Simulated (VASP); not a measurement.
# NbZn31S32 (a cell with a defect) in VASP: single point with PBEsol

Aim: the single point of NbZn31S32 (a cell with a defect) with PBEsol.

Everything below comes from runs of VASP 6.6.1. Logs are shortened: lines on timing, memory, paths and dates and some standing lists are left out, and cuts for length are marked.

## (1) The cell of the first run

The cell holds a defect, 64 atoms: a = 10.713 Å, b = 10.713 Å, c = 10.713 Å, α = 90.00°, β = 90.00°, γ = 90.00°.

## (2) Single point, PBEsol

File INCAR:

```
SYSTEM = NbZn31S32
  ALGO = Normal
  EDIFF = 1E-6
  ENCUT = 400
  GGA = PS
  GGA_COMPAT = .FALSE.
  ISIF = 2
  ISMEAR = -1
  ISYM = 0
  LASPH = .TRUE.
  LCHARG = .FALSE.
  LREAL = Auto
  LWAVE = .FALSE.
  NBANDS = 326
  NELECT = 578.0
  NELM = 120
  PREC = Accurate
  SIGMA = 0.05
```

File KPOINTS:

```
Automatic mesh
0
Gamma
  1 1 1
  0.25 0.25 0.25
```

File POSCAR:

```
NbZn31S32
1.0
   10.7125360000      0.0000000000      0.0000000000
    0.0000000000     10.7125360000      0.0000000000
    0.0000000000      0.0000000000     10.7125360000
Zn Nb S
31 1 32
Direct
    0.0001710000      0.9998370000      0.0004110000
    0.0006510000      0.0004550000      0.4991880000
    0.0007330000      0.4994430000      0.0011440000
    0.9993080000      0.5001860000      0.5007350000
    0.4998940000      0.0004520000      0.0005470000
    0.5001240000      0.9992030000      0.5002680000
    0.5005900000      0.4994200000      0.0001270000
    0.2504510000      0.2498220000      0.0008320000
    0.2485070000      0.2485600000      0.5021410000
    0.2511510000      0.7493820000      0.9998360000
    0.2484070000      0.7491490000      0.4970680000
    0.7501690000      0.2499820000      0.9992460000
    0.7487680000      0.2481250000      0.4959620000
    0.7494800000      0.7494830000      0.0010090000
    0.7525800000      0.7528380000      0.5010610000
    0.2503430000      0.0009790000      0.2503060000
    0.2502320000      0.9991850000      0.7499150000
    0.2476090000      0.5015880000      0.2493280000
    0.2483090000      0.4958690000      0.7501170000
    0.7493860000      0.9990500000      0.2505720000
    0.7494030000      0.0012030000      0.7492350000
    0.7496200000      0.4966220000      0.2490480000
    0.7525190000      0.4998020000      0.7531120000
    0.0005350000      0.2501680000      0.2504810000
    0.9986660000      0.2506880000      0.7497330000
    0.9991040000      0.7499600000      0.2511840000
    0.0013190000      0.7495520000      0.7501940000
    0.5011050000      0.2488450000      0.2487120000
    0.4956880000      0.2488960000      0.7492810000
    0.4962850000      0.7490760000      0.2485220000
    0.4997320000      0.7521470000      0.7532050000
    0.5033070000      0.5036760000      0.5030310000
    0.1246150000      0.1248200000      0.1250320000
    0.1234710000      0.1237080000      0.6269680000
    0.1235690000      0.6268570000      0.1240550000
    0.1248290000      0.6245150000      0.6251900000
    0.6264760000      0.1239090000      0.1240030000
    0.6242920000      0.1249170000      0.6247590000
    0.6247410000      0.6246500000      0.1250350000
    0.6315410000      0.6314800000      0.6320600000
    0.3743220000      0.3750830000      0.1250780000
    0.3731300000      0.3737640000      0.6246100000
    0.3744080000      0.8764720000      0.1236430000
    0.3740170000      0.8739300000      0.6246040000
    0.8760380000      0.3741540000      0.1236970000
    0.8734810000      0.3738070000      0.6241340000
    0.8747000000      0.8747690000      0.1249240000
    0.8770490000      0.8767440000      0.6263230000
    0.3748900000      0.1246960000      0.3753590000
    0.3741910000      0.1232600000      0.8763200000
    0.3728320000      0.6249760000      0.3731190000
    0.3741110000      0.6236700000      0.8746000000
    0.8760540000      0.1232500000      0.3741770000
    0.8749480000      0.1243530000      0.8749970000
    0.8739560000      0.6243800000      0.3746090000
    0.8767350000      0.6257720000      0.8768430000
    0.1242980000      0.3746920000      0.3753620000
    0.1230880000      0.3737740000      0.8765750000
    0.1238960000      0.8762940000      0.3743410000
    0.1250890000      0.8746630000      0.8754560000
    0.6246090000      0.3733210000      0.3730840000
    0.6241610000      0.3735390000      0.8743410000
    0.6241440000      0.8737360000      0.3742960000
    0.6260540000      0.8765410000      0.8765080000
```

Potentials or basis: VASP PAW PBE potentials, release 64 (Zn, Nb_sv, S).

Run with:

```console
$ cat potpaw_PBE.64/Zn/POTCAR potpaw_PBE.64/Nb_sv/POTCAR potpaw_PBE.64/S/POTCAR > POTCAR
$ mpirun -np 1 vasp_std > vasp.out
```

OUTCAR:

```text
SYSTEM = NbZn31S32
   EDIFF = 1E-6
   ENCUT = 400
   GGA = PS
   ISIF = 2
   ISMEAR = -1
   ISYM = 0
   LASPH = .TRUE.
   LREAL = Auto
   NELECT = 578.0
   NELM = 120
   PREC = Accurate

 ion  position               nearest neighbor table
   1  0.000  1.000  0.000-  33 2.31  60 2.32  47 2.32  54 2.32
   2  0.001  0.000  0.499-  59 2.30  53 2.30  34 2.31  48 2.32
   3  0.001  0.499  0.001-  45 2.30  58 2.30  35 2.31  56 2.32
   4  0.999  0.500  0.501-  36 2.32  46 2.32  55 2.32  57 2.32
   5  0.500  0.000  0.001-  43 2.30  50 2.31  37 2.31  64 2.31
   6  0.500  0.999  0.500-  38 2.32  63 2.32  49 2.32  44 2.32
[... 56 lines left out ...]
  63  0.624  0.874  0.374-  20 2.31   6 2.32  15 2.33  30 2.34
  64  0.626  0.877  0.877-  31 2.31   5 2.31  14 2.32  21 2.32

IMPORTANT INFORMATION: All symmetrisations will be switched off!
NOSYMM: (Re-)initialisation of all symmetry stuff for point group C_1.

----------------------------------------------------------------------------------------

                                     Primitive cell

  volume of cell :    1229.3538

  direct lattice vectors                    reciprocal lattice vectors
    10.712536000  0.000000000  0.000000000     0.093348578  0.000000000  0.000000000
     0.000000000 10.712536000  0.000000000     0.000000000  0.093348578  0.000000000
     0.000000000  0.000000000 10.712536000     0.000000000  0.000000000  0.093348578

  length of vectors
    10.712536000 10.712536000 10.712536000     0.093348578  0.093348578  0.093348578

  position of ions in fractional coordinates (direct lattice)
     0.000171000  0.999837000  0.000411000
     0.000651000  0.000455000  0.499188000
     0.000733000  0.499443000  0.001144000
     0.999308000  0.500186000  0.500735000
     0.499894000  0.000452000  0.000547000
     0.500124000  0.999203000  0.500268000
[... 56 lines left out ...]
     0.624144000  0.873736000  0.374296000
     0.626054000  0.876541000  0.876508000

  ion indices of the primitive-cell ions
   primitive index   ion index
                 1           1
                 2           2
                 3           3
                 4           4
                 5           5
                 6           6
[... 56 lines left out ...]
                63          63
                64          64

----------------------------------------------------------------------------------------

 KPOINTS: Automatic mesh

Automatic generation of k-mesh.
 Grid dimensions read from file:
 generate k-points for:    1    1    1

 Generating k-lattice:

  Cartesian coordinates                     Fractional coordinates (reciprocal lattice)
     0.093348578  0.000000000  0.000000000     1.000000000  0.000000000  0.000000000
     0.000000000  0.093348578  0.000000000     0.000000000  1.000000000  0.000000000
     0.000000000  0.000000000  0.093348578     0.000000000  0.000000000  1.000000000

  Length of vectors
     0.093348578  0.093348578  0.093348578

  Shift w.r.t. Gamma in fractional coordinates (k-lattice)
     0.250000000  0.250000000  0.250000000

 Subroutine IBZKPT returns following result:
 ===========================================

 Found      4 irreducible k-points:

 Following reciprocal coordinates:
            Coordinates               Weight
  0.250000  0.250000  0.250000      2.000000
 -0.250000  0.250000  0.250000      2.000000
 -0.250000 -0.250000  0.250000      2.000000
  0.250000 -0.250000  0.250000      2.000000
   k-points           NKPTS =      4   k-points in BZ     NKDIM =      4   number of bands    NBANDS=    326
   number of dos      NEDOS =    301   number of ions     NIONS =     64
   total plane-waves  NPLWV = 343000
   dimension x,y,z NGX =    70 NGY =   70 NGZ =   70
   dimension x,y,z NGXF=   140 NGYF=  140 NGZF=  140
   ions per type =              31   1  32
   NGX,Y,Z   is equivalent  to a cutoff of  10.86, 10.86, 10.86 a.u.
   NGXF,Y,Z  is equivalent  to a cutoff of  21.73, 21.73, 21.73 a.u.
 SYSTEM =  NbZn31S32
   PREC   = accura    normal or accurate (medium, high low for compatibility)
   ISTART =      0    job   : 0-new  1-cont  2-samecut
   ICHARG =      2    charge: 1-file 2-atom 10-const
   ISPIN  =      1    spin polarized calculation?
   LNONCOLLINEAR =      F non collinear calculations
   LSORBIT =      F    spin-orbit coupling
   LASPH  =      T    aspherical Exc in radial PAW
   ENCUT  =  400.0 eV  29.40 Ry    5.42 a.u.  17.47 17.47 17.47*2*pi/ulx,y,z
   NELM   =    120;   NELMIN=  2; NELMDL= -5     # of ELM steps
   EDIFF  = 0.1E-05   stopping-criterion for ELM
   LREAL  =      T    real-space projection
   EDIFFG = 0.1E-04   stopping-criterion for IOM
   NSW    =      0    number of steps for IOM
   IBRION =     -1    ionic relax: 0-MD 1-quasi-New 2-CG
   NFREE  =      0    steps in history (QN), initial steepest desc. (CG)
   ISIF   =      2    stress and relaxation
   ISYM   =      0    0-nonsym 1-usesym 2-fastsym
   POTIM  = 0.5000    time-step for ionic-motion
   TEBEG  =    0.0;   TEEND  =   0.0 temperature during run
   PSTRESS=    0.0 pullay stress
   NELECT =     578.0000    total number of electrons
   NUPDOWN=      -1.0000    fix difference up-down
   EMIN   =  10.00;   EMAX   =-10.00  energy-range for DOS
   EFERMI =   0.00;   METHOD = LEGACY
   ISMEAR =    -1;   SIGMA  =   0.05  broadening in eV -4-tet -1-fermi 0-gaus
   EFERMI_NEDOS =   21; number of points for ismear=-14 and -15
   IALGO  =     38    algorithm
   IMIX   =      4    mixing-type and parameters
     AMIX     =   0.40;   BMIX     =  1.00
     AMIX_MAG =   1.60;   BMIX_MAG =  1.00
  volume/ion in A,a.u.               =      19.21       129.63
  Fermi-wavevector in a.u.,A,eV,Ry     =   1.272990  2.405603 22.048305  1.620505
  Thomas-Fermi vector in A             =   2.405838
   LORBIT       =      0    0 simple, 1 ext, 2 COOP (PROOUT), +10 PAW based schemes
   GGA     = PS    functional components
   LHFCALC =     F    Hartree Fock is set to
   AEXX    =    0.0000 exact exchange contribution
   IVDW    =     0    specifies the selected vdW correction
   LEPSILON=     F    determine dielectric tensor
   LRPA    =     F    only Hartree local field effects (RPA)
 non-spin polarized calculation
  energy-cutoff  :      400.00
  volume of cell :     1229.35
 maximum number of plane-waves:     22331
 NGX is ok and might be reduce to    70

 number of electron     578.0000098 magnetization

 Free energy of the ion-electron system (eV)
  ---------------------------------------------------
  ext. energy  EPLUGINS =         0.00000000
  ---------------------------------------------------
  free energy    TOTEN  =      -244.19652844 eV

  energy without entropy =     -244.11973063  energy(sigma->0) =     -244.15812954

 E-fermi :   5.1619     XC(G=0): -10.0253

 val. band max:        5.0298844228   @ k =  -0.2500  -0.2500   0.2500
 cond. band min:       5.2499279252   @ k =   0.2500   0.2500   0.2500
 fundamental gap:      0.2200435024
 Fermi energy:         5.1618633625

 k-point     1 :       0.2500    0.2500    0.2500
  band No.  band energies     occupation
      1     -49.7313      2.00000
      2     -26.0523      2.00000
      3     -25.9859      2.00000
      4     -25.9782      2.00000
      5     -10.8344      2.00000
      6     -10.5408      2.00000
[... 293 lines left out ...]
    300       6.4295      0.00000
    301       6.4308      0.00000

 k-point     2 :      -0.2500    0.2500    0.2500
  band No.  band energies     occupation
      1     -49.7313      2.00000
      2     -26.0523      2.00000
      3     -25.9859      2.00000
      4     -25.9782      2.00000
      5     -10.8347      2.00000
      6     -10.5408      2.00000
[... 293 lines left out ...]
    300       6.4262      0.00000
    301       6.4277      0.00000

 k-point     3 :      -0.2500   -0.2500    0.2500
  band No.  band energies     occupation
      1     -49.7313      2.00000
      2     -26.0523      2.00000
      3     -25.9859      2.00000
      4     -25.9782      2.00000
      5     -10.8346      2.00000
      6     -10.5410      2.00000
[... 293 lines left out ...]
    300       6.4271      0.00000
    301       6.4283      0.00000

 k-point     4 :       0.2500   -0.2500    0.2500
  band No.  band energies     occupation
      1     -49.7313      2.00000
      2     -26.0523      2.00000
      3     -25.9859      2.00000
      4     -25.9782      2.00000
      5     -10.8347      2.00000
      6     -10.5404      2.00000
[... 293 lines left out ...]
    300       6.4265      0.00000
    301       6.4277      0.00000
 [bands above 301 left out]

------------------------ aborting loop because EDIFF is reached ----------------------------------------

  FORCE on cell =-STRESS in cart. coord.  units (eV):
  Direction    XX          YY          ZZ          XY          YZ          ZX
  --------------------------------------------------------------------------------------
  -------------------------------------------------------------------------------------
  Total       12.5973947     12.5952606     12.6073789      0.0058224     -0.0883113     -0.1672717
  in kB       16.4177801     16.4149988     16.4307922      0.0075881     -0.1150933     -0.2179999
  external PRESSURE =      16.4211904 kB  Pullay stress =       0.0000000 kB

 VOLUME and BASIS-vectors are now :
 -----------------------------------------------------------------------------
  energy-cutoff  :      400.00
  volume of cell :     1229.35
      direct lattice vectors                 reciprocal lattice vectors
    10.712536000  0.000000000  0.000000000     0.093348578  0.000000000  0.000000000
     0.000000000 10.712536000  0.000000000     0.000000000  0.093348578  0.000000000
     0.000000000  0.000000000 10.712536000     0.000000000  0.000000000  0.093348578

 POSITION                                       TOTAL-FORCE (eV/Angst)
 -----------------------------------------------------------------------------------
      0.00183     10.71079      0.00440        -0.024174     -0.024267     -0.026439
      0.00697      0.00487      5.34757        -0.018601     -0.013731      0.090888
      0.00785      5.35030      0.01226        -0.032262      0.069095     -0.034200
     10.70512      5.35826      5.36414        -0.024058     -0.024090     -0.026101
      5.35513      0.00484      0.00586         0.065399     -0.014668     -0.021286
      5.35760     10.70400      5.35914        -0.023185     -0.021379     -0.017155
[... 56 lines left out ...]
      6.68617      9.35993      4.00966        -0.005437     -0.005145      0.012484
      6.70663      9.38998      9.38962        -0.027170      0.027572      0.028235
 -----------------------------------------------------------------------------------
    total drift:                               -0.002562      0.008426     -0.009495

  FREE ENERGIE OF THE ION-ELECTRON SYSTEM (eV)
  ---------------------------------------------------
  free  energy   TOTEN  =      -244.1965284430 eV

  energy  without entropy=     -244.1197306343  energy(sigma->0) =     -244.15812954
```

It took 67 min on 1 thread of Intel Xeon 8259CL, shared host; peak memory 1.1 GiB.

What came out:

```
Free energy   : -244.1965 eV
Largest force : 0.147 eV/Å
```

Forces on the atoms (eV/Å):
```
Zn  -0.024 -0.024 -0.026
Zn  -0.019 -0.014  0.091
Zn  -0.032  0.069 -0.034
Zn  -0.024 -0.024 -0.026
Zn   0.065 -0.015 -0.021
Zn  -0.023 -0.021 -0.017
Zn  -0.038  0.000 -0.032
Zn  -0.024  0.002 -0.020
Zn  -0.034 -0.037 -0.039
Zn  -0.031  0.009 -0.041
Zn  -0.006  0.039  0.035
Zn  -0.020 -0.004 -0.021
Zn   0.042 -0.002  0.058
Zn   0.006 -0.002 -0.029
Zn  -0.012 -0.016  0.005
Zn  -0.006 -0.022 -0.007
Zn  -0.011 -0.034 -0.001
Zn  -0.013 -0.036 -0.049
Zn  -0.009  0.053  0.019
Zn  -0.002 -0.032 -0.014
Zn   0.004 -0.035  0.012
Zn   0.024  0.042 -0.024
Zn  -0.015  0.025 -0.016
Zn  -0.027 -0.007 -0.016
Zn  -0.025 -0.027 -0.001
Zn  -0.033 -0.004 -0.029
Zn  -0.036  0.001 -0.007
Zn  -0.030 -0.044 -0.033
Zn   0.056 -0.023  0.035
Zn   0.047  0.047 -0.007
Zn   0.029 -0.004 -0.020
Nb   0.009  0.008  0.021
S    0.023  0.013  0.015
S    0.024  0.026 -0.050
S    0.024 -0.040  0.038
S    0.014 -0.010  0.002
S   -0.041  0.023  0.025
S   -0.005  0.016 -0.001
S    0.003 -0.010  0.016
S   -0.087 -0.085 -0.082
S    0.006  0.003  0.019
S    0.011  0.009  0.117
S   -0.032 -0.011  0.035
S    0.010 -0.007 -0.006
S    0.000 -0.034  0.037
S   -0.004  0.014 -0.007
S    0.019  0.012  0.035
S    0.025  0.027 -0.028
S    0.003  0.022 -0.001
S   -0.031  0.035 -0.008
S    0.009  0.108  0.020
S    0.016 -0.017  0.003
S   -0.008  0.030 -0.034
S    0.016  0.029  0.009
S    0.001 -0.004  0.017
S    0.025 -0.029  0.034
S    0.015  0.008  0.019
S    0.041 -0.034  0.001
S    0.025 -0.016 -0.031
S    0.030  0.012  0.017
S    0.115  0.011  0.012
S   -0.002  0.011 -0.006
S   -0.005 -0.005  0.012
S   -0.027  0.028  0.028
```

Caveat: the cell carries a net charge on a neutralising background, which shifts energy and pressure; the cell is charged against a uniform background, so pressure and absolute levels hang on convention; the PAW data sets were made with another functional, which shifts forces and pressure a little.
